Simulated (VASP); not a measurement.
HfN:

```xyz
2
Lattice="0.0000 2.2500 2.2500 2.2500 0.0000 2.2500 2.2500 2.2500 0.0000" Properties=species:S:1:pos:R:3 pbc="T T T"
Hf    0.0000    0.0000    0.0000
N     2.2500    2.2500    2.2500
```

| Item | Value |
| --- | --- |
| Program | VASP 6.6.1 |
| Task | relaxation of cell and atoms |
| Functional | PBE |
| Potentials or basis | VASP PAW PBE potentials, release 64 (Hf_pv, N) |
| Cutoff | 600 eV |
| k mesh | 8 × 8 × 8 |
| Occupations | gaussian, width 0.1 eV |
| Spin | no spin polarisation |

At the start: pressure 6.7 GPa; volume 11.39 Å³/atom.

How do energy, volume and symmetry change on relaxing?

Over 3 steps the energy falls by 5.5 meV/atom and the volume is 11.66 Å³/atom (+2.4 %); space group Fm-3m (No. 225, to 0.1 Å) before and after.

Step by step:
```
step  energy change (eV)  largest force (eV/Å)  pressure (GPa)  volume (Å³)
   1              0.0000                0.0000            6.65        22.78
   2              0.0263                0.0000          -10.85        24.38
   3             -0.0109                0.0000           -0.07        23.33
```

Final structure:
```xyz
2
Lattice="0.0000 2.2678 2.2678 2.2678 0.0000 2.2678 2.2678 2.2678 0.0000" Properties=species:S:1:pos:R:3 pbc="T T T"
Hf    0.0000    0.0000    0.0000
N     2.2678    2.2678    2.2678
```

Caveat: an odd number of electrons without spin polarisation forces a metal; a magnetic or distorted state may lie lower.

Timing: the PBE cell relaxation behind this (2 atoms in its input) took 35 s (wall time) on one MPI rank of Intel Xeon 8481C. Command: `mpirun -np 1 vasp_std > vasp.out`. The host was shared with other jobs.
